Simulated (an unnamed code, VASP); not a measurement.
## MgF2 in VASP and in the unnamed code

File POSCAR:

```
MgF2
1.0
    0.0000000000      2.4613375095      2.4613375095
    2.4098955555      0.0000000000      2.4613375095
    2.4098955555      2.4613375095      0.0000000000
Mg F
1 2
Direct
    0.0000000000      0.0000000000      0.0000000000
    0.2500000000      0.2500000000      0.2500000000
    0.7500000000      0.7500000000      0.7500000000
```

Contents of INCAR.step1:

```
SYSTEM = MgF2
  PREC = Accurate
  ENCUT = 920
  ISMEAR = 0
  SIGMA = 0.01
  LREAL = .FALSE.
  LASPH = .TRUE.
  NELM = 120
  NBANDS = 19
  GGA = PE
  ALGO = Normal
  EDIFF = 1E-5
  LWAVE = .TRUE.
  LCHARG = .FALSE.
  GGA_COMPAT = .FALSE.
```

INCAR.step2

```
SYSTEM = MgF2
  PREC = Accurate
  ENCUT = 920
  EDIFF = 1E-6
  ISMEAR = 0
  SIGMA = 0.01
  LREAL = .FALSE.
  LASPH = .TRUE.
  NELM = 120
  ALGO = Normal
  ISIF = 2
  LWAVE = .FALSE.
  LCHARG = .FALSE.
  METAGGA = R2SCAN
  LMIXTAU = .TRUE.
  NBANDS = 19
  ISTART = 1
  GGA_COMPAT = .FALSE.
```

The input KPOINTS:

```
regular mesh
0
G
  10 10 10
  0 0 0
```

Input for the unnamed code:

```yaml
crystal:
  lattice:
    - [0.0, 2.4613375095, 2.4613375095]
    - [2.4098955555, 0.0, 2.4613375095]
    - [2.4098955555, 2.4613375095, 0.0]
  atoms:
    - { symbol: Mg, position: [0.0, 0.0, 0.0] }
    - { symbol: F, position: [0.25, 0.25, 0.25] }
    - { symbol: F, position: [0.75, 0.75, 0.75] }
kpoints:
  mp_grid: { grid: [10, 10, 10] }
  band_path:
    path:
      - [0.0, 0.0, 0.0]
      - [0.5, 0.0, 0.5]
      - [0.625, 0.25, 0.625]
      - [0.375, 0.375, 0.75]
      - [0.5, 0.5, 0.5]
      - [0.5, 0.25, 0.75]
      - [0.0, 0.5, 0.5]
    npoints: 1
hamiltonian:
  xc: r2scan
scf:
  occupations: { method: fixed }
  n_extra_bands: 4
output:
  forces: true
  stress: true
  eigenvalues: true
```

Change from the starting cell: uniaxial_x strain -2.1%.

Alike in both runs: task single point; functional r2SCAN; k mesh 10 × 10 × 10; no spin polarisation.

|  | VASP | unnamed code |
| --- | --- | --- |
| version | VASP 6.6.1 | unnamed code |
| potentials or method | VASP PAW PBE potentials, release 64 (Mg_sv, F) | plane waves, PAW |
| plane-wave cutoff (eV) | 920 | 500 |
| occupations | gaussian, width 0.01 eV | fixed |
| valence electrons in the cell | 24 | 24 |

The unnamed code gave:

* gap on the k mesh at the Fermi level (eV): 7.36
* pressure (GPa): 2.7
* traceless stress, the component that is largest in VASP (GPa): 4.01

**Question.** Which values does VASP return?

**Answer.** gap on the k mesh at the Fermi level (eV): 7.38; pressure (GPa): 2.9; traceless stress, the component that is largest in VASP (GPa): 4.03.

VASP's potentials were made for PBE, not for r2SCAN.

Time and hardware:

- unnamed code: 4.3 s of wall time on 4 threads (processor not recorded), started by `dft run input.yaml --threads 4 --pin off --max-ram 3686MiB --backend cpu --events-out ev --progress --plain --runs-dir out`.

Each run was timed once on a host shared with other jobs, which can slow it. A time includes anything else that the run computed. The unnamed code was a development build.
